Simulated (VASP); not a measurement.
# InAs in VASP: single point with LDA

Aim: the single point of InAs with LDA.

Program: VASP 6.6.1. These are calculated values, not measurements. Logs are shortened: lines on timing, memory, paths and dates and some standing lists are left out, and cuts for length are marked.

### 1 The cell of the first run

The cell holds a repeated cell, 18 atoms: a = 4.261 Å, b = 4.261 Å, c = 31.312 Å, α = 90.00°, β = 90.00°, γ = 120.00°.

### 2 Single point, LDA

The input, INCAR:

```
SYSTEM = InAs
PREC = Accurate
ENCUT = 400
EDIFF = 1E-6
ISMEAR = 0
SIGMA = 0.03
LREAL = .FALSE.
LASPH = .TRUE.
NELM = 120
ALGO = Normal
ISIF = 2
LWAVE = .FALSE.
LCHARG = .FALSE.
NBANDS = 96
GGA_COMPAT = .FALSE.
```

The input, KPOINTS:

```
Automatic mesh
0
G
  9 9 1
  0 0 0
```

The input, POSCAR:

```
InAs
1.0
    4.2609599347      0.0000000000      0.0000000000
   -2.1304799674      3.6900995480      0.0000000000
    0.0000000000      0.0000000000     31.3115338673
In As
9 9
Direct
    0.0000000000      0.0000000000     -0.0000000175
    0.3333333333      0.6666666667      0.1111110936
    0.6666666667      0.3333333333      0.2222222047
    0.0000000000      0.0000000000      0.3333333158
    0.3333333333      0.6666666667      0.4444444269
    0.6666666667      0.3333333333      0.5555555380
    0.0000000000      0.0000000000      0.6666666491
    0.3333333333      0.6666666667      0.7777777602
    0.6666666667      0.3333333333      0.8888888713
    0.0000000000      0.0000000000      0.0833333114
    0.3333333333      0.6666666667      0.1944444225
    0.6666666667      0.3333333333      0.3055555337
    0.0000000000      0.0000000000      0.4166666448
    0.3333333333      0.6666666667      0.5277777559
    0.6666666667      0.3333333333      0.6388888670
    0.0000000000      0.0000000000      0.7499999781
    0.3333333333      0.6666666667      0.8611110892
    0.6666666667      0.3333333333      0.9722222003
```

Potentials or basis: VASP PAW LDA potentials, release 64 (In_d, As).

The run is started by

```console
$ cat potpaw_LDA.64/In_d/POTCAR potpaw_LDA.64/As/POTCAR > POTCAR
$ mpirun -np 1 vasp_std > vasp.out
```

OUTCAR:

```text
SYSTEM = InAs
   PREC = Accurate
   ENCUT = 400
   EDIFF = 1E-6
   ISMEAR = 0
   LREAL = .FALSE.
   LASPH = .TRUE.
   NELM = 120
   ISIF = 2

 ion  position               nearest neighbor table
   1  0.000  0.000  1.000-  10 2.61  18 2.61  18 2.61  18 2.61
   2  0.333  0.667  0.111-  11 2.61  10 2.61  10 2.61  10 2.61
   3  0.667  0.333  0.222-  12 2.61  11 2.61  11 2.61  11 2.61
   4  0.000  0.000  0.333-  13 2.61  12 2.61  12 2.61  12 2.61
   5  0.333  0.667  0.444-  14 2.61  13 2.61  13 2.61  13 2.61
   6  0.667  0.333  0.556-  15 2.61  14 2.61  14 2.61  14 2.61
[... 10 lines left out ...]
  17  0.333  0.667  0.861-   8 2.61   9 2.61   9 2.61   9 2.61
  18  0.667  0.333  0.972-   9 2.61   1 2.61   1 2.61   1 2.61

  LATTYP: Found a hexagonal cell.
 ALAT       =     4.2609599347
 C/A-ratio  =     7.3484694405

  Lattice vectors:

 A1 = (   4.2609599347,   0.0000000000,   0.0000000000)
 A2 = (  -2.1304799674,   3.6900995480,   0.0000000000)
 A3 = (   0.0000000000,   0.0000000000,  31.3115338673)

Analysis of symmetry for initial positions (statically):
=====================================================================
 Subroutine PRICEL returns following result:

  LATTYP: Found a face centered cubic cell.
 ALAT       =     6.0259074438

  Lattice vectors:

 A1 = (   2.1304799672,  -1.2300331825,   3.4790593182)
 A2 = (  -0.0000000002,   2.4600663655,   3.4790593182)
 A3 = (  -2.1304799669,  -1.2300331829,   3.4790593182)

   9 primitive cells build up your supercell.

 Routine SETGRP: Setting up the symmetry group for a
 hexagonal supercell.

 Subroutine GETGRP returns: Found  6 space group operations
 (whereof  6 operations were pure point group operations)
 out of a pool of 24 trial point group operations.

The static configuration has the point symmetry C_3v.

Analysis of symmetry for dynamics (positions and initial velocities):
=====================================================================
 Subroutine PRICEL returns following result:

  LATTYP: Found a face centered cubic cell.
 ALAT       =     6.0259074438

  Lattice vectors:

 A1 = (   2.1304799672,  -1.2300331825,   3.4790593182)
 A2 = (  -0.0000000002,   2.4600663655,   3.4790593182)
 A3 = (  -2.1304799669,  -1.2300331829,   3.4790593182)

   9 primitive cells build up your supercell.

 Routine SETGRP: Setting up the symmetry group for a
 hexagonal supercell.

 Subroutine GETGRP returns: Found  6 space group operations
 (whereof  6 operations were pure point group operations)
 out of a pool of 24 trial point group operations.

The dynamic configuration has the point symmetry C_3v.

 Subroutine INISYM returns: Found  6 space group operations
 (whereof  6 operations are pure point group operations),
 and found     9 'primitive' translations

----------------------------------------------------------------------------------------

                                     Primitive cell

  volume of cell :      54.7025

  direct lattice vectors                    reciprocal lattice vectors
     2.130479967 -1.230033183  3.479059318     0.234688900 -0.135497700  0.095811339
    -0.000000000  2.460066365  3.479059318    -0.000000000  0.270995399  0.095811339
    -2.130479967 -1.230033183  3.479059318    -0.234688900 -0.135497700  0.095811339

  length of vectors
     4.260960016  4.260960017  4.260960016     0.287434026  0.287434026  0.287434026

  position of ions in fractional coordinates (direct lattice)
     0.999999948  0.999999948  0.999999948
     0.249999934  0.249999934  0.249999934

  ion indices of the primitive-cell ions
   primitive index   ion index
                 1           1
                 2          10

----------------------------------------------------------------------------------------

 KPOINTS: Automatic mesh

Automatic generation of k-mesh.
 Grid dimensions read from file:
 generate k-points for:    9    9    1

 Generating k-lattice:

  Cartesian coordinates                     Fractional coordinates (reciprocal lattice)
     0.026076544  0.015055300  0.000000000     0.111111111  0.000000000  0.000000000
     0.000000000  0.030110600  0.000000000     0.000000000  0.111111111  0.000000000
     0.000000000  0.000000000  0.031937113     0.000000000  0.000000000  1.000000000

  Length of vectors
     0.030110600  0.030110600  0.031937113

  Shift w.r.t. Gamma in fractional coordinates (k-lattice)
     0.000000000  0.000000000  0.000000000

 Subroutine IBZKPT returns following result:
 ===========================================

 Found     12 irreducible k-points:

 Following reciprocal coordinates:
            Coordinates               Weight
  0.000000  0.000000  0.000000      1.000000
  0.111111 -0.000000  0.000000      6.000000
  0.222222 -0.000000  0.000000      6.000000
  0.333333  0.000000  0.000000      6.000000
  0.444444 -0.000000  0.000000      6.000000
  0.111111  0.111111  0.000000      6.000000
  0.222222  0.111111  0.000000     12.000000
  0.333333  0.111111  0.000000     12.000000
  0.444444  0.111111  0.000000      6.000000
  0.222222  0.222222  0.000000      6.000000
  0.333333  0.222222  0.000000     12.000000
  0.333333  0.333333  0.000000      2.000000
   k-points           NKPTS =     12   k-points in BZ     NKDIM =     12   number of bands    NBANDS=     96
   number of dos      NEDOS =    301   number of ions     NIONS =     18
   total plane-waves  NPLWV = 164640
   dimension x,y,z NGX =    28 NGY =   28 NGZ =  210
   dimension x,y,z NGXF=    56 NGYF=   56 NGZF=  420
   ions per type =               9   9
   NGX,Y,Z   is equivalent  to a cutoff of  10.92, 10.92, 11.15 a.u.
   NGXF,Y,Z  is equivalent  to a cutoff of  21.85, 21.85, 22.30 a.u.
 SYSTEM =  InAs
   PREC   = accura    normal or accurate (medium, high low for compatibility)
   ISTART =      0    job   : 0-new  1-cont  2-samecut
   ICHARG =      2    charge: 1-file 2-atom 10-const
   ISPIN  =      1    spin polarized calculation?
   LNONCOLLINEAR =      F non collinear calculations
   LSORBIT =      F    spin-orbit coupling
   LASPH  =      T    aspherical Exc in radial PAW
   ENCUT  =  400.0 eV  29.40 Ry    5.42 a.u.   6.95  6.95 51.06*2*pi/ulx,y,z
   NELM   =    120;   NELMIN=  2; NELMDL= -5     # of ELM steps
   EDIFF  = 0.1E-05   stopping-criterion for ELM
   LREAL  =      F    real-space projection
   EDIFFG = 0.1E-04   stopping-criterion for IOM
   NSW    =      0    number of steps for IOM
   IBRION =     -1    ionic relax: 0-MD 1-quasi-New 2-CG
   NFREE  =      0    steps in history (QN), initial steepest desc. (CG)
   ISIF   =      2    stress and relaxation
   ISYM   =      2    0-nonsym 1-usesym 2-fastsym
   POTIM  = 0.5000    time-step for ionic-motion
   TEBEG  =    0.0;   TEEND  =   0.0 temperature during run
   PSTRESS=    0.0 pullay stress
   NELECT =     162.0000    total number of electrons
   NUPDOWN=      -1.0000    fix difference up-down
   EMIN   =  10.00;   EMAX   =-10.00  energy-range for DOS
   EFERMI =   0.00;   METHOD = LEGACY
   ISMEAR =     0;   SIGMA  =   0.03  broadening in eV -4-tet -1-fermi 0-gaus
   EFERMI_NEDOS =   21; number of points for ismear=-14 and -15
   IALGO  =     38    algorithm
   IMIX   =      4    mixing-type and parameters
     AMIX     =   0.40;   BMIX     =  1.00
     AMIX_MAG =   1.60;   BMIX_MAG =  1.00
  volume/ion in A,a.u.               =      27.35       184.58
  Fermi-wavevector in a.u.,A,eV,Ry     =   1.130221  2.135807 17.380062  1.277399
  Thomas-Fermi vector in A             =   2.266916
   LORBIT       =      0    0 simple, 1 ext, 2 COOP (PROOUT), +10 PAW based schemes
   GGA     = CA    functional components
   LHFCALC =     F    Hartree Fock is set to
   AEXX    =    0.0000 exact exchange contribution
   IVDW    =     0    specifies the selected vdW correction
   LEPSILON=     F    determine dielectric tensor
   LRPA    =     F    only Hartree local field effects (RPA)
 non-spin polarized calculation
 Gauss-broadening in eV      SIGMA  =   0.03
  energy-cutoff  :      400.00
  volume of cell :      492.32
 maximum number of plane-waves:      9005
 NGX is ok and might be reduce to    28
   NGX = 13   NGY = 13   NGZ =103

 number of electron     161.9999983 magnetization

 Free energy of the ion-electron system (eV)
  ---------------------------------------------------
  ext. energy  EPLUGINS =         0.00000000
  ---------------------------------------------------
  free energy    TOTEN  =       -81.25864665 eV

  energy without entropy =      -81.25807531  energy(sigma->0) =      -81.25836098

 E-fermi :   4.4547     XC(G=0):  -9.4573

 val. band max:        4.4456032361   @ k =   0.0000   0.0000   0.0000
 cond. band min:       5.2941882203   @ k =   0.0000   0.0000   0.0000
 fundamental gap:      0.8485849843
 Fermi energy:         4.4546955065

 k-point     1 :       0.0000    0.0000    0.0000
  band No.  band energies     occupation
      1     -10.0635      2.00000
      2     -10.0635      2.00000
      3     -10.0367      2.00000
      4     -10.0367      2.00000
      5      -9.9929      2.00000
      6      -9.9929      2.00000
[... 85 lines left out ...]
     92       8.2732      0.00000
     93       8.2736      0.00000

 k-point     2 :       0.1111   -0.0000    0.0000
  band No.  band energies     occupation
      1     -10.0690      2.00000
      2     -10.0681      2.00000
      3     -10.0465      2.00000
      4     -10.0437      2.00000
      5     -10.0090      2.00000
      6     -10.0046      2.00000
[... 949 lines left out ...]
     92       8.3366      0.00000
     93       8.3699      0.00000

 k-point    12 :       0.3333    0.3333    0.0000
  band No.  band energies     occupation
      1     -10.0939      2.00000
      2     -10.0939      2.00000
      3     -10.0939      2.00000
      4     -10.0935      2.00000
      5     -10.0935      2.00000
      6     -10.0935      2.00000
[... 85 lines left out ...]
     92       8.9278      0.00000
     93       8.9278      0.00000
 [bands above 93 left out]

------------------------ aborting loop because EDIFF is reached ----------------------------------------

  FORCE on cell =-STRESS in cart. coord.  units (eV):
  Direction    XX          YY          ZZ          XY          YZ          ZX
  --------------------------------------------------------------------------------------
  -------------------------------------------------------------------------------------
  Total        0.4881238      0.4881238      0.4247755     -0.0000000      0.0000000      0.0000000
  in kB        1.5885126      1.5885126      1.3823568     -0.0000000      0.0000000      0.0000000
  external PRESSURE =       1.5197940 kB  Pullay stress =       0.0000000 kB

 VOLUME and BASIS-vectors are now :
 -----------------------------------------------------------------------------
  energy-cutoff  :      400.00
  volume of cell :      492.32
      direct lattice vectors                 reciprocal lattice vectors
     4.260959935  0.000000000  0.000000000     0.234688900  0.135497700  0.000000000
    -2.130479967  3.690099548  0.000000000     0.000000000  0.270995399  0.000000000
     0.000000000  0.000000000 31.311533867     0.000000000  0.000000000  0.031937113

 POSITION                                       TOTAL-FORCE (eV/Angst)
 -----------------------------------------------------------------------------------
      0.00000      0.00000     31.31153         0.000000      0.000000      0.000559
     -0.00000      2.46007      3.47906        -0.000000      0.000000      0.000559
      2.13048      1.23003      6.95812        -0.000000     -0.000000      0.000559
      0.00000      0.00000     10.43718        -0.000000     -0.000000      0.000559
     -0.00000      2.46007     13.91624        -0.000000      0.000000      0.000559
      2.13048      1.23003     17.39530        -0.000000      0.000000      0.000559
[... 10 lines left out ...]
     -0.00000      2.46007     26.96271         0.000000     -0.000000     -0.000559
      2.13048      1.23003     30.44177         0.000000     -0.000000     -0.000559
 -----------------------------------------------------------------------------------
    total drift:                               -0.000001     -0.000001      0.000044

  FREE ENERGIE OF THE ION-ELECTRON SYSTEM (eV)
  ---------------------------------------------------
  free  energy   TOTEN  =       -81.2586466530 eV

  energy  without entropy=      -81.2580753136  energy(sigma->0) =      -81.25836098
```

Run time: 15 min. Hardware: 1 thread of Oxide Virtual Turin-like, shared host; peak memory 0.44 GiB.

Results:

```
Free energy            : -81.2586 eV
Pressure               : 0.2 GPa
Band gap on the k mesh : zero (filled and empty bands touch)
```

Levels at points of the mesh, in eV from the Fermi level:
| k point | band 77 | band 78 | band 79 | band 80 | band 81 | band 82 | band 83 | band 84 | band 85 | band 86 |
| --- | --- | --- | --- | --- | --- | --- | --- | --- | --- | --- |
| (0.00, 0.00, 0.00) | -0.17 | -0.17 | -0.17 | -0.01 | -0.01 | -0.01 | 0.84 | 0.84 | 0.93 | 0.93 |

Caveat: spin-orbit coupling is left out, which moves the levels of the heavy elements.

The gap in the log of VASP goes by the Fermi energy; the results here count the filled bands.